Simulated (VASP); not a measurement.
A run of VASP 6.6.1:

The input INCAR:

```
ALGO = Normal ; DIPOL = 0.5 0.5 0.304
EDIFF = 1E-7 ; ENCUT = 520
IDIPOL = 3 ; ISIF = 2
ISMEAR = -1 ; LASPH = True
LCHARG = False ; LDIPOL = True
LREAL = False ; LWAVE = False
NBANDS = 18 ; NELM = 100
PREC = Accurate ; SIGMA = 0.02
```

KPOINTS

```
k-points
0
Gamma
  12 12 1
```

Contents of POSCAR:

```
TePdO
1.0
    3.4532420960      0.0000000000      0.0000000000
   -1.7266210480      2.9905953805      0.0000000000
    0.0000000000      0.0000000000     29.6027251312
Pd O Te
1 1 1
Direct
    0.0000000000      0.0000000000      0.3121109808
    0.3333333333      0.6666666667      0.3403959492
    0.6666666667      0.3333333333      0.2595712614
```

Potentials or basis: VASP PAW LDA potentials, release 64 (Pd, O, Te).

Run with:

```bash
$ cat potpaw_LDA.64/Pd/POTCAR potpaw_LDA.64/O/POTCAR potpaw_LDA.64/Te/POTCAR > POTCAR
$ mpirun -np 1 vasp_std > vasp.out
```

Hardware: 1 thread of Oxide Virtual Turin-like Processor (shared host).

Task: Estimate the wall time of this run.

Result: Wall time 6.2 min on 1 thread of Oxide Virtual Turin-like Processor, with other jobs on the host, peak memory 0.37 GiB. Counts: scf iterations 28, k points 19.
